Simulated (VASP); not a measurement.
# CoPdO2 (P4_2/mnm) in VASP: further runs

CoPdO2 is run at these levels: PBE; tasks: single point, relaxation of cell and atoms.

Everything below comes from runs of VASP 6.6.1. Logs are shortened: lines on timing, memory, paths and dates and some standing lists are left out, and cuts for length are marked.

### 1 The cell of the first run

Symmetry: P4_2/mnm, No. 136, tetragonal system. Conventional cell: a = 5.023 Å, b = 5.023 Å, c = 5.196 Å, α = 90.00°, β = 90.00°, γ = 90.00°. Co (site symmetry mmm) has 2 O at 1.67 Å within 2.2 Å. Pd (site symmetry mmm) has 2 O at 1.88 Å and 2 Co at 2.60 Å within 2.6 Å. O (site symmetry m2m) has 1 Co at 1.67 Å and 1 Pd at 1.88 Å within 2.2 Å.

The cell was generated, and may not be a known phase.

### 2 Single point, PBE, collinear spin, ferromagnetic start

INCAR

```
SYSTEM = CoPdO2
PREC     = Accurate       ! precision mode
ENCUT    = 520            ! plane-wave cutoff, eV
EDIFF    = 1E-7           ! SCF threshold, eV
ISMEAR   = 0              ! smearing method
SIGMA    = 0.15           ! smearing width, eV
LREAL    = .False.        ! projectors in reciprocal space
LASPH    = .True.         ! aspherical terms in the spheres
NELM     = 150            ! most SCF steps
ALGO     = Normal         ! electronic algorithm
ISIF     = 2              ! what is computed and relaxed
LWAVE    = .False.        ! write WAVECAR
LCHARG   = .True.         ! write CHGCAR
ISPIN    = 2              ! spin polarisation
MAGMOM   = 3 3 0 0 0 0 0 0 ! initial moments
LORBIT   = 11             ! projections on sites
LMAXMIX  = 4              ! l up to which the mixer works
GGA      = PE             ! functional
LELF     = .True.         ! ELF
LVHAR    = .True.       
NBANDS   = 45             ! bands
```

KPOINTS

```
Automatic mesh
0
Gamma
  3 3 3
  0 0 0
```

POSCAR

```
CoPdO2
1.0
    5.0231575583      0.0000000000      0.0000000000
    0.0000000000      5.0231575583      0.0000000000
    0.0000000000      0.0000000000      5.1955488275
Co Pd O
2 2 4
Direct
    0.0000000000      0.0000000000      0.5000000000
    0.5000000000      0.5000000000      0.0000000000
    0.0000000000      0.0000000000      0.0000000000
    0.5000000000      0.5000000000      0.5000000000
    0.7350094393      0.7350094393      0.0000000000
    0.2649905607      0.2649905607      0.0000000000
    0.7649905607      0.2350094393      0.5000000000
    0.2350094393      0.7649905607      0.5000000000
```

Potentials or basis: VASP PAW PBE potentials, release 64 (Co, Pd, O).

Launch:

```
> cat potpaw_PBE.64/Co/POTCAR potpaw_PBE.64/Pd/POTCAR potpaw_PBE.64/O/POTCAR > POTCAR
> mpirun -np 1 vasp_std > vasp.out
```

OUTCAR:

```text
SYSTEM = CoPdO2
   PREC = Accurate
   ENCUT = 520
   EDIFF = 1E-7
   ISMEAR = 0
   LREAL = .False.
   LASPH = .True.
   NELM = 150
   ISIF = 2
   ISPIN = 2
   LORBIT = 11
   GGA = PE

 ion  position               nearest neighbor table
   1  0.000  0.000  0.500-   7 1.67   8 1.67   3 2.60   3 2.60
   2  0.500  0.500  0.000-   5 1.67   6 1.67   4 2.60   4 2.60
   3  0.000  0.000  0.000-   5 1.88   6 1.88   1 2.60   1 2.60
   4  0.500  0.500  0.500-   7 1.88   8 1.88   2 2.60   2 2.60
   5  0.735  0.735  0.000-   2 1.67   3 1.88
   6  0.265  0.265  0.000-   2 1.67   3 1.88
   7  0.765  0.235  0.500-   1 1.67   4 1.88
   8  0.235  0.765  0.500-   1 1.67   4 1.88

  LATTYP: Found a simple tetragonal cell.
 ALAT       =     5.0231575583
 C/A-ratio  =     1.0343193036

  Lattice vectors:

 A1 = (   5.0231575583,   0.0000000000,   0.0000000000)
 A2 = (   0.0000000000,   5.0231575583,   0.0000000000)
 A3 = (   0.0000000000,   0.0000000000,   5.1955488275)

Analysis of symmetry for initial positions (statically):
=====================================================================
 Subroutine PRICEL returns:
 Original cell was already a primitive cell.

 Routine SETGRP: Setting up the symmetry group for a
 simple tetragonal supercell.

 Subroutine GETGRP returns: Found 16 space group operations
 (whereof  8 operations were pure point group operations)
 out of a pool of 16 trial point group operations.

The static configuration has the point symmetry D_2h.
 The point group associated with its full space group is D_4h.

Analysis of symmetry for dynamics (positions and initial velocities):
=====================================================================
 Subroutine PRICEL returns:
 Original cell was already a primitive cell.

 Routine SETGRP: Setting up the symmetry group for a
 simple tetragonal supercell.

 Subroutine GETGRP returns: Found 16 space group operations
 (whereof  8 operations were pure point group operations)
 out of a pool of 16 trial point group operations.

The dynamic configuration has the point symmetry D_2h.
 The point group associated with its full space group is D_4h.

Analysis of structural, dynamic, and magnetic symmetry:
=====================================================================
 Subroutine PRICEL returns:
 Original cell was already a primitive cell.

 Routine SETGRP: Setting up the symmetry group for a
 simple tetragonal supercell.

 Subroutine GETGRP returns: Found 16 space group operations
 (whereof  8 operations were pure point group operations)
 out of a pool of 16 trial point group operations.

The overall configuration has the point symmetry D_2h.
 The point group associated with its full space group is D_4h.

 Subroutine INISYM returns: Found 16 space group operations
 (whereof  8 operations are pure point group operations),
 and found     1 'primitive' translations

----------------------------------------------------------------------------------------

                                     Primitive cell

  volume of cell :     131.0947

  direct lattice vectors                    reciprocal lattice vectors
     5.023157558  0.000000000  0.000000000     0.199077968  0.000000000  0.000000000
     0.000000000  5.023157558  0.000000000     0.000000000  0.199077968  0.000000000
     0.000000000  0.000000000  5.195548827     0.000000000  0.000000000  0.192472448

  length of vectors
     5.023157558  5.023157558  5.195548827     0.199077968  0.199077968  0.192472448

  position of ions in fractional coordinates (direct lattice)
     0.000000000  0.000000000  0.500000000
     0.500000000  0.500000000  0.000000000
     0.000000000  0.000000000  0.000000000
     0.500000000  0.500000000  0.500000000
     0.735009439  0.735009439  0.000000000
     0.264990561  0.264990561  0.000000000
     0.764990561  0.235009439  0.500000000
     0.235009439  0.764990561  0.500000000

  ion indices of the primitive-cell ions
   primitive index   ion index
                 1           1
                 2           2
                 3           3
                 4           4
                 5           5
                 6           6
                 7           7
                 8           8

----------------------------------------------------------------------------------------

 KPOINTS: Automatic mesh

Automatic generation of k-mesh.
 Grid dimensions read from file:
 generate k-points for:    3    3    3

 Generating k-lattice:

  Cartesian coordinates                     Fractional coordinates (reciprocal lattice)
     0.066359323  0.000000000  0.000000000     0.333333333  0.000000000  0.000000000
     0.000000000  0.066359323  0.000000000     0.000000000  0.333333333  0.000000000
     0.000000000  0.000000000  0.064157483     0.000000000  0.000000000  0.333333333

  Length of vectors
     0.066359323  0.066359323  0.064157483

  Shift w.r.t. Gamma in fractional coordinates (k-lattice)
     0.000000000  0.000000000  0.000000000

 Subroutine IBZKPT returns following result:
 ===========================================

 Found      6 irreducible k-points:

 Following reciprocal coordinates:
            Coordinates               Weight
  0.000000  0.000000  0.000000      1.000000
  0.333333  0.000000  0.000000      4.000000
  0.333333  0.333333  0.000000      4.000000
  0.000000  0.000000  0.333333      2.000000
  0.333333  0.000000  0.333333      8.000000
  0.333333  0.333333  0.333333      8.000000
   k-points           NKPTS =      6   k-points in BZ     NKDIM =      6   number of bands    NBANDS=     45
   number of dos      NEDOS =    301   number of ions     NIONS =      8
   total plane-waves  NPLWV =  64000
   dimension x,y,z NGX =    40 NGY =   40 NGZ =   40
   dimension x,y,z NGXF=    80 NGYF=   80 NGZF=   80
   ions per type =               2   2   4
   NGX,Y,Z   is equivalent  to a cutoff of  13.24, 13.24, 12.80 a.u.
   NGXF,Y,Z  is equivalent  to a cutoff of  26.48, 26.48, 25.60 a.u.
 SYSTEM =  CoPdO2
   PREC   = accura    normal or accurate (medium, high low for compatibility)
   ISTART =      0    job   : 0-new  1-cont  2-samecut
   ICHARG =      2    charge: 1-file 2-atom 10-const
   ISPIN  =      2    spin polarized calculation?
   LNONCOLLINEAR =      F non collinear calculations
   LSORBIT =      F    spin-orbit coupling
   LASPH  =      T    aspherical Exc in radial PAW
   ENCUT  =  520.0 eV  38.22 Ry    6.18 a.u.   9.34  9.34  9.66*2*pi/ulx,y,z
   NELM   =    150;   NELMIN=  2; NELMDL= -5     # of ELM steps
   EDIFF  = 0.1E-06   stopping-criterion for ELM
   LREAL  =      F    real-space projection
   EDIFFG = 0.1E-05   stopping-criterion for IOM
   NSW    =      0    number of steps for IOM
   IBRION =     -1    ionic relax: 0-MD 1-quasi-New 2-CG
   NFREE  =      0    steps in history (QN), initial steepest desc. (CG)
   ISIF   =      2    stress and relaxation
   ISYM   =      2    0-nonsym 1-usesym 2-fastsym
   POTIM  = 0.5000    time-step for ionic-motion
   TEBEG  =    0.0;   TEEND  =   0.0 temperature during run
   PSTRESS=    0.0 pullay stress
   NELECT =      62.0000    total number of electrons
   NUPDOWN=      -1.0000    fix difference up-down
   EMIN   =  10.00;   EMAX   =-10.00  energy-range for DOS
   EFERMI =   0.00;   METHOD = LEGACY
   ISMEAR =     0;   SIGMA  =   0.15  broadening in eV -4-tet -1-fermi 0-gaus
   EFERMI_NEDOS =   21; number of points for ismear=-14 and -15
   IALGO  =     38    algorithm
   IMIX   =      4    mixing-type and parameters
     AMIX     =   0.40;   BMIX     =  1.00
     AMIX_MAG =   1.60;   BMIX_MAG =  1.00
  volume/ion in A,a.u.               =      16.39       110.58
  Fermi-wavevector in a.u.,A,eV,Ry     =   1.275490  2.410327 22.134974  1.626875
  Thomas-Fermi vector in A             =   2.408199
   LORBIT       =     11    0 simple, 1 ext, 2 COOP (PROOUT), +10 PAW based schemes
   GGA     = PE    functional components
   LHFCALC =     F    Hartree Fock is set to
   AEXX    =    0.0000 exact exchange contribution
   IVDW    =     0    specifies the selected vdW correction
   LEPSILON=     F    determine dielectric tensor
   LRPA    =     F    only Hartree local field effects (RPA)
 spin polarized calculation
 Gauss-broadening in eV      SIGMA  =   0.15
  energy-cutoff  :      520.00
  volume of cell :      131.09
 maximum number of plane-waves:      3551
 NGX is ok and might be reduce to    40
   NGX = 19   NGY = 19   NGZ = 19

 number of electron      62.0000003 magnetization       3.6209326

 Free energy of the ion-electron system (eV)
  ---------------------------------------------------
  ext. energy  EPLUGINS =         0.00000000
  ---------------------------------------------------
  free energy    TOTEN  =       -45.72447465 eV

  energy without entropy =      -45.61744784  energy(sigma->0) =      -45.67096125

 E-fermi :   2.6071     XC(G=0):  -9.5864

 val. band max:        2.5618984580   @ k =   0.3333   0.0000   0.3333
 cond. band min:       2.6081385122   @ k =   0.3333   0.0000   0.0000
 fundamental gap:      0.0462400542
 Fermi energy:         2.6070974194

 spin component 1

 k-point     1 :       0.0000    0.0000    0.0000
  band No.  band energies     occupation
      1     -16.5200      1.00000
      2     -16.3371      1.00000
      3     -15.5001      1.00000
      4     -15.5001      1.00000
      5      -5.4885      1.00000
      6      -5.4299      1.00000
[... 35 lines left out ...]
     42       9.5534      0.00000
     43      12.4316      0.00000
[... 188 lines left out ...]
      2     -16.1843      1.00000
      3     -15.7916      1.00000
      4     -15.5423      1.00000
      5      -5.4744      1.00000
      6      -4.7115      1.00000
[... 35 lines left out ...]
     42      10.1162      0.00000
     43      10.9835      0.00000
 Fermi energy:         2.6070974194

 spin component 2

 k-point     1 :       0.0000    0.0000    0.0000
  band No.  band energies     occupation
      1     -16.2997      1.00000
      2     -16.1119      1.00000
      3     -15.2725      1.00000
      4     -15.2725      1.00000
      5      -5.2578      1.00000
      6      -5.1941      1.00000
[... 35 lines left out ...]
     42       9.8187      0.00000
     43      12.7198      0.00000
[... 188 lines left out ...]
      2     -15.9588      1.00000
      3     -15.5669      1.00000
      4     -15.3157      1.00000
      5      -5.2415      1.00000
      6      -4.4892      1.00000
[... 35 lines left out ...]
     42      10.4447      0.00000
     43      11.0670      0.00000
 [bands above 43 left out]

------------------------ aborting loop because EDIFF is reached ----------------------------------------

  FORCE on cell =-STRESS in cart. coord.  units (eV):
  Direction    XX          YY          ZZ          XY          YZ          ZX
  --------------------------------------------------------------------------------------
  -------------------------------------------------------------------------------------
  Total       -0.3236700     -0.3236700      0.2404578      0.0000000      0.0000000      0.0000000
  in kB       -3.9557426     -3.9557426      2.9387617      0.0000000      0.0000000      0.0000000
  external PRESSURE =      -1.6575745 kB  Pullay stress =       0.0000000 kB

 VOLUME and BASIS-vectors are now :
 -----------------------------------------------------------------------------
  energy-cutoff  :      520.00
  volume of cell :      131.09
      direct lattice vectors                 reciprocal lattice vectors
     5.023157558  0.000000000  0.000000000     0.199077968  0.000000000  0.000000000
     0.000000000  5.023157558  0.000000000     0.000000000  0.199077968  0.000000000
     0.000000000  0.000000000  5.195548827     0.000000000  0.000000000  0.192472448

 POSITION                                       TOTAL-FORCE (eV/Angst)
 -----------------------------------------------------------------------------------
      0.00000      0.00000      2.59777         0.000000      0.000000      0.000000
      2.51158      2.51158      0.00000         0.000000      0.000000      0.000000
      0.00000      0.00000      0.00000         0.000000      0.000000      0.000000
      2.51158      2.51158      2.59777         0.000000      0.000000      0.000000
      3.69207      3.69207      0.00000         0.014778      0.014778      0.000000
      1.33109      1.33109      0.00000        -0.014778     -0.014778     -0.000000
      3.84267      1.18049      2.59777        -0.014778      0.014778      0.000000
      1.18049      3.84267      2.59777         0.014778     -0.014778      0.000000
 -----------------------------------------------------------------------------------
    total drift:                                0.000000     -0.000000     -0.000000

  FREE ENERGIE OF THE ION-ELECTRON SYSTEM (eV)
  ---------------------------------------------------
  free  energy   TOTEN  =       -45.7244746493 eV

  energy  without entropy=      -45.6174478429  energy(sigma->0) =      -45.67096125

 total charge

# of ion       s       p       d       tot
------------------------------------------
    1        0.487   0.615   7.284   8.387
    2        0.487   0.615   7.284   8.387
    3        0.497   0.505   8.435   9.437
    4        0.497   0.505   8.435   9.437
    5        1.574   3.377   0.000   4.951
    6        1.574   3.377   0.000   4.951
    7        1.574   3.377   0.000   4.951
    8        1.574   3.377   0.000   4.951
--------------------------------------------------
tot          8.266  15.748  31.439  55.454

 magnetization (x)

# of ion       s       p       d       tot
------------------------------------------
    1        0.038   0.008   1.456   1.502
    2        0.038   0.008   1.456   1.502
    3        0.002   0.006  -0.021  -0.012
    4        0.002   0.006  -0.021  -0.012
    5        0.002   0.112   0.000   0.115
    6        0.002   0.112   0.000   0.115
    7        0.002   0.112   0.000   0.115
    8        0.002   0.112   0.000   0.115
--------------------------------------------------
tot          0.089   0.480   2.869   3.437
```

Run time: 2.3 min. Hardware: 1 thread of Intel Xeon Platinum 8259CL at 2.50GHz (Skylake/Cascade Lake), shared host; peak memory 0.31 GiB.

Results:

```
Free energy                                           : -45.7245 eV
Pressure                                              : -0.2 GPa
Largest force                                         : 0.021 eV/Å
Net moment                                            : 3.62 μB per cell
Site moments                                          : Co +1.50; Pd -0.01; O +0.12 μB
Valence electrons inside the program's atomic spheres : Co 8.39; Pd 9.44; O 4.95
```

Forces in eV/Å, atoms in the order of the input:
```
Co   0.000  0.000  0.000
Co   0.000  0.000  0.000
Pd   0.000  0.000  0.000
Pd   0.000  0.000  0.000
O    0.015  0.015  0.000
O   -0.015 -0.015  0.000
O   -0.015  0.015  0.000
O    0.015 -0.015  0.000
```

Stress tensor (GPa, compression positive):
```
-0.40  0.00  0.00
 0.00 -0.40  0.00
 0.00  0.00  0.29
```

Levels at points of the mesh, in eV from the Fermi level:
Spin up:
| k point | band 28 | band 29 | band 30 | band 31 | band 32 | band 33 | band 34 | band 35 |
| --- | --- | --- | --- | --- | --- | --- | --- | --- |
| (0.00, 0.00, 0.00) | -1.15 | -1.09 | -0.47 | -0.38 | 0.29 | 0.29 | 0.39 | 0.45 |
Spin down:
```tsv
k point	band 26	band 27	band 28	band 29	band 30	band 31	band 32	band 33
(0.00, 0.00, 0.00)	-1.32	-0.30	-0.30	0.25	0.29	0.60	1.25	1.25
```

Caveat: the k points lie up to 0.42 Å⁻¹ apart; semilocal functionals often make such compounds metallic where correlation or magnetic order opens a gap, which also shifts bond lengths. With open d or f shells a metallic result of PBE can be an artefact of self-interaction; +U or a hybrid may open a gap.

(Part 1 of 2 ends here.)
